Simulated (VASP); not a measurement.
**SnO2: relaxation of cell and atoms with PBEsol**

The system is SnO2.

```
Sn O
1.0
     3.19346    0.00000    0.00000
    -1.59673    2.76562    0.00000
     0.00000    0.00000    4.90051
Sn O
1 2
Direct
  0.00000 0.00000 0.00000
  0.66667 0.33333 0.79494
  0.33333 0.66667 0.20506
```

* Program: VASP 6.6.1
* Task: relaxation of cell and atoms
* Functional: PBEsol
* Potentials or basis: VASP PAW PBE potentials, release 64 (Sn_d, O)
* Cutoff: 600 eV
* k mesh: 12 × 12 × 6
* Occupations: gaussian, width 0.02 eV
* Spin: no spin polarisation
* Dipole correction: no
* Further INCAR settings: ALGO = Normal; EDIFF = 1e-06; IBRION = 2; EDIFFG = -0.01; NSW = 80; ISIF = 3

```yaml
Relaxed_volume: 14.47 Å³/atom
Relaxed_cell: a = 3.198 Å, b = 3.198 Å, c = 4.903 Å, α = 90.00°, β = 90.00°, γ = 120.00°
Space_group_after_relaxing_to_0.1_Å: P-3m1 (No. 164)
Energy_gained_by_relaxing: 0.1 meV/atom
Ionic_steps: 3
Pressure_after_relaxing: 0.0 GPa
Band_gap_on_the_k_mesh: 2.16 eV (least direct gap 2.35 eV)
```

Forces in eV/Å, atoms in the order of the input:
```
Sn   0.000  0.000  0.000
O    0.000  0.000  0.002
O    0.000  0.000 -0.002
```

Stress tensor (GPa, compression positive):
```
 0.02  0.00  0.00
 0.00  0.02  0.00
 0.00  0.00 -0.10
```

The path:
| step | energy change (eV) | largest force (eV/Å) | pressure (GPa) | volume (Å³) |
| --- | --- | --- | --- | --- |
| 1 | 0.0000 | 0.0446 | 0.58 | 43.28 |
| 2 | 0.0003 | 0.0667 | -0.86 | 43.61 |
| 3 | -0.0003 | 0.0022 | -0.02 | 43.42 |

Final structure:
```cif
data_structure
_symmetry_space_group_name_H-M 'P 1'
_symmetry_Int_Tables_number 1
_cell_length_a 3.1978
_cell_length_b 3.1978
_cell_length_c 4.9027
_cell_angle_alpha 90.000
_cell_angle_beta 90.000
_cell_angle_gamma 120.000
_cell_volume 43.42
loop_
_atom_site_label
_atom_site_type_symbol
_atom_site_fract_x
_atom_site_fract_y
_atom_site_fract_z
_atom_site_occupancy
Sn1 Sn 0.00000 0.00000 0.00000 1
O1 O 0.66667 0.33333 0.79475 1
O2 O 0.33333 0.66667 0.20525 1
```

Levels at points of the mesh, in eV from the valence-band top:
| k point | band 10 | band 11 | band 12 | band 13 | band 14 | band 15 | band 16 | band 17 |
| --- | --- | --- | --- | --- | --- | --- | --- | --- |
| (0.00, 0.00, 0.00) | -1.27 | -0.81 | -0.81 | -0.19 | 2.16 | 5.88 | 11.36 | 11.40 |
| (0.50, 0.00, 0.00) | -3.08 | -1.49 | -0.40 | -0.20 | 5.53 | 7.48 | 10.78 | 11.45 |
| (0.00, 0.00, 0.50) | -1.30 | -1.19 | -0.78 | -0.78 | 3.30 | 5.63 | 11.32 | 11.32 |
| (0.50, 0.00, 0.50) | -3.01 | -1.09 | -0.50 | -0.25 | 5.43 | 7.17 | 10.48 | 12.08 |

Run time: 3.2 min on 1 thread of AMD EPYC 7R32 (Zen 2), on a shared host, peak memory 0.21 GiB.

Caveat: the PAW data sets were made with another functional, which shifts forces and pressure a little; spin-orbit coupling is left out, which moves the levels of the heavy elements. A k mesh can miss the band edges.
